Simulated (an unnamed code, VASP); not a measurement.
**One calculation of BN, two programs**

```
B N
1.0
     2.50011    0.00000    0.00000
    -1.25006    2.16516    0.00000
     0.00000    0.00000    6.87878
B N
2 2
Cartesian
  0.0000 1.4434 1.7197
  1.2501 0.7217 5.1591
  0.0000 1.4434 5.1591
  1.2501 0.7217 1.7197
```

Alike in both runs: functional r2SCAN; k mesh 12 × 12 × 4; occupations fermi-dirac, width 0.02 eV; no spin polarisation.

The unnamed code relaxed the structure, and its values are those at the end. VASP's run is a single point on that final structure, the one shown.

```csv
,VASP,unnamed code
version,VASP 6.6.1,unnamed code
potentials or method,"VASP PAW PBE potentials, release 64 (B, N)",PAW plane waves
plane-wave cutoff (eV),660,500
valence electrons in the cell,16,16
```

The unnamed code gave:

| Property | Result |
| --- | --- |
| gap on the k mesh at the Fermi level (eV) | 4.89 |
| pressure (GPa) | 0.0 |

Which values does VASP return?

gap on the k mesh at the Fermi level (eV): 4.93; pressure (GPa): 0.6.

VASP's potentials were made for PBE, not for r2SCAN. With one functional, cell and mesh, what is left measures potentials, basis and numerics.

Run times:

- unnamed code: 13 s of wall time on 2 threads of an Intel Xeon 6975P-C (Granite Rapids), started by `dft run input.yaml --threads 2 --pin off --max-ram 5120MiB --backend cpu --events-out ev --progress --plain --runs-dir out`.

Each time is that of a single run on a shared host, so it is rough. The unnamed code's time covers its whole relaxation, of 5 steps. The unnamed code was a development build.
